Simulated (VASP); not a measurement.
BN, 2 atoms in the cell. It takes space group Fm-3m (No. 225, cubic). The conventional cell has a = 3.492 Å, b = 3.492 Å, c = 3.492 Å, α = 90.00°, β = 90.00°, γ = 90.00°. B (site symmetry m-3m) has 6 N at 1.75 Å within 2.3 Å. Within 2.3 Å of N (site symmetry m-3m) lie 6 B at 1.75 Å. 

* Program: VASP 6.6.1
* Task: G0W0 quasiparticle levels
* Functional: r2SCAN
* Potentials or basis: VASP PAW PBE potentials, release 64 (B_GW, N_GW)
* Cutoff: 500 eV
* k mesh: 6 × 6 × 6
* Occupations: gaussian, width 0.01 eV
* Spin: no spin polarisation
* Dipole correction: no
* GW scheme: G0W0
* GW iterations: 1
* Cutoff of the response function: 60
* Frequency points: 48
* Empty bands: 30
* Further INCAR settings: ALGO = EVGW0; EDIFF = 1e-08; NBANDS = 34

Potentials or basis: VASP PAW PBE potentials, release 64 (B_GW, N_GW).

Command:

```console
$ cat potpaw_PBE.64/B_GW/POTCAR potpaw_PBE.64/N_GW/POTCAR > POTCAR
$ cp INCAR.step1 INCAR
$ mpirun -np 1 vasp_std > vasp.out
$ cp INCAR.step2 INCAR
$ mpirun -np 1 vasp_std > vasp.out
$ cp INCAR.step3 INCAR
$ mpirun -np 1 vasp_std > vasp.out
```

Hardware: 1 thread of Intel Xeon 6975P-C, with other jobs on the host.

Problem. Estimate the wall time of this run.

Solution. Run time: 56 s on 1 thread of Intel Xeon 6975P-C (shared host), peak memory 0.17 GiB. Counts: k points 16.
